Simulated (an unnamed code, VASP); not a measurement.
## One calculation of P, two programs

```
P
1.0
     5.50300    0.00000    0.00000
    -1.99327   10.70009    0.00000
    -1.88123   -1.26579   11.00386
P
24
Direct
  0.07686 0.99185 0.67893
  0.92314 0.00815 0.32107
  0.58690 0.17817 0.54003
  0.41310 0.82183 0.45997
  0.17264 0.05075 0.18872
  0.82736 0.94925 0.81128
  0.77888 0.37721 0.55864
  0.22112 0.62279 0.44136
  0.69351 0.30556 0.02776
  0.30649 0.69444 0.97224
  0.23699 0.01425 0.87492
  0.76301 0.98575 0.12508
  0.50272 0.31641 0.67453
  0.49728 0.68359 0.32547
  0.37413 0.32206 0.47876
  0.62587 0.67794 0.52124
  0.08070 0.36934 0.13151
  0.91930 0.63066 0.86849
  0.00615 0.14596 0.80084
  0.99385 0.85404 0.19916
  0.80436 0.49237 0.13567
  0.19564 0.50763 0.86433
  0.76453 0.32021 0.22815
  0.23547 0.67979 0.77185
```

Change from the starting cell: z stretched by +2 %, ions relaxed.

Alike in both runs: functional PBE; k mesh 6 × 3 × 3; occupations fermi-dirac, width 0.02 eV; no spin polarisation.

The unnamed code relaxed the structure, and its values are those at the end. VASP's run is a single point on that final structure, the one shown.

```csv
,VASP,unnamed code
version,VASP 6.6.1,unnamed code
potentials or method,"VASP PAW PBE potentials, release 64 (P)","plane-wave PAW, scalar-relativistic"
plane-wave cutoff (eV),520,420
valence electrons in the cell,120,120
```

The unnamed code gave:

```
gap on the k mesh at the Fermi level (eV) : 3.01
pressure (GPa)                            : 0.8
rms of the force components (eV/Å)        : 0.003
```

Estimate VASP's values.

gap on the k mesh at the Fermi level (eV): 3.01; pressure (GPa): 0.5; rms of the force components (eV/Å): 0.079.

The unnamed code's warnings: stress scf threshold loose.

Time and hardware:

|  | unnamed code | VASP |
| --- | --- | --- |
| wall time | 62 s | not given |
| run on | 4 threads | 4 cores (one MPI rank each) |
| processor | Intel Xeon 6975P-C (Granite Rapids) | Intel Xeon 6975P-C (Granite Rapids) |
| launch command | `dft run input.yaml --threads 4 --pin off --max-ram 8192MiB --backend cpu --events-out ev --progress --plain --runs-dir out` | `mpirun -np 4 vasp_std > vasp.out` |

Each run was timed once on a shared host, so it is rough. The unnamed code's time covers its whole relaxation, of 5 steps. The unnamed code was a development build. These times show the scale of the cost.
